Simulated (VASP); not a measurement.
Input of a VASP 6.6.1 run:

The input INCAR:

```
PREC = Accurate
ENCUT = 520
EDIFF = 1E-7
ISMEAR = 0
SIGMA = 0.1
LREAL = False
LASPH = True
NELM = 60
ALGO = Normal
ISIF = 2
LWAVE = False
LCHARG = False
NBANDS = 42
```

KPOINTS

```
Automatic mesh
0
Gamma
  9 9 2
```

The input POSCAR:

```
Si5Ni
1.0
    3.8197500149      0.0000000000      0.0000000000
   -1.9098750075      3.3080005490      0.0000000000
    0.0000000000      0.0000000000     16.0134533609
Si Ni
10 2
Direct
    0.3329523442      0.6670476558      0.0295785572
   -0.0003785717      1.0003785717      0.0778251932
   -0.0003515777      1.0003515777      0.2239024852
   -0.3336813713      1.3336813713      0.2724798136
   -0.3336794118      1.3336794118      0.4185571045
   -0.6670097604      1.6670097604      0.4668036155
   -0.6669126157      1.6669126157      0.6119078074
   -0.3335555637      1.3335555637      0.6918044893
   -1.0004800067      2.0004800067      0.8045783392
   -0.6671211566      1.6671211566      0.8844745983
   -1.0002289712      1.0002289712      0.6616111500
   -1.3338065233      1.3338065233      0.8347702366
```

Potentials or basis: VASP PAW LDA potentials, release 64 (Si, Ni).

Launch:

```console
$ cat potpaw_LDA.64/Si/POTCAR potpaw_LDA.64/Ni/POTCAR > POTCAR
$ mpirun -np 1 vasp_std > vasp.out
```

**Question.** What does it give for the band gap on the k mesh?

**Answer.** Zero (bands 30 and 31 overlap by 2.17 eV).

**Question.** What does it give for the largest force?

**Answer.** 0.034 eV/Å.

**Question.** Estimate the pressure.

**Answer.** -0.6 GPa.

Forces in eV/Å, atoms in the order of the input:
```
Si   0.000  0.000 -0.005
Si   0.000  0.000 -0.005
Si   0.000  0.000  0.001
Si   0.000  0.000 -0.002
Si   0.000  0.000  0.005
Si   0.000  0.000  0.005
Si   0.000  0.000  0.000
Si  -0.001  0.001 -0.034
Si   0.001 -0.001  0.034
Si   0.000  0.000  0.000
Ni   0.000  0.000 -0.016
Ni   0.000  0.000  0.016
```

Spin polarisation is off, so any magnetic state and its effect on volume and gap are missing.

The LDA single point behind this (12 atoms in its input) took 10 min (wall time) on one MPI rank of Intel Xeon 8481C. The host was shared with other jobs.
